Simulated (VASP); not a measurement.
A run of VASP 6.6.1 is set up as follows.

The input INCAR:

```
PREC     = Accurate       # precision mode
ENCUT    = 520            # plane-wave cutoff, eV
EDIFF    = 1E-7           # SCF threshold, eV
ISMEAR   = 0              # smearing method
SIGMA    = 0.05           # smearing width, eV
LREAL    = False          # projectors in reciprocal space
LASPH    = True           # aspherical terms in the spheres
NELM     = 100            # most SCF steps
ALGO     = Normal         # electronic algorithm
ISIF     = 2              # what is computed and relaxed
LWAVE    = False          # write WAVECAR
LCHARG   = False          # write CHGCAR
GGA      = PS             # functional
NBANDS   = 21             # bands
```

The input KPOINTS:

```
regular mesh
0
Gamma
  6 6 4
```

Contents of POSCAR:

```
Ac2Se
1.0
    4.3377471593      0.0000000000      0.0000000000
   -2.1688735796      3.7565992351      0.0000000000
    0.0000000000      0.0000000000      6.9976864550
Ac Se
2 1
Direct
    0.3333333333      0.6666666667      0.2520000000
    0.6666666667      0.3333333333      0.7480000000
    0.0000000000      0.0000000000      0.0000000000
```

Potentials or basis: VASP PAW PBE potentials, release 64 (Ac, Se).

The run is started by

```bash
$ cat potpaw_PBE.64/Ac/POTCAR potpaw_PBE.64/Se/POTCAR > POTCAR
$ mpirun -np 1 vasp_std > vasp.out
```

Estimate the pressure.

0.8 GPa.

Estimate the largest force.

0.416 eV/Å.

Forces in eV/Å, atoms in the order of the input:
```
Ac   0.000  0.000  0.416
Ac   0.000  0.000 -0.416
Se   0.000  0.000  0.000
```

Caveat: the PAW data sets were made with another functional, which shifts forces and pressure a little.

Time and hardware: the PBEsol single point behind this (3 atoms in its input) took 36 s of wall time on one MPI rank of Intel Xeon Platinum 8559C (Emerald Rapids). The host was shared with other jobs, which can slow a run.
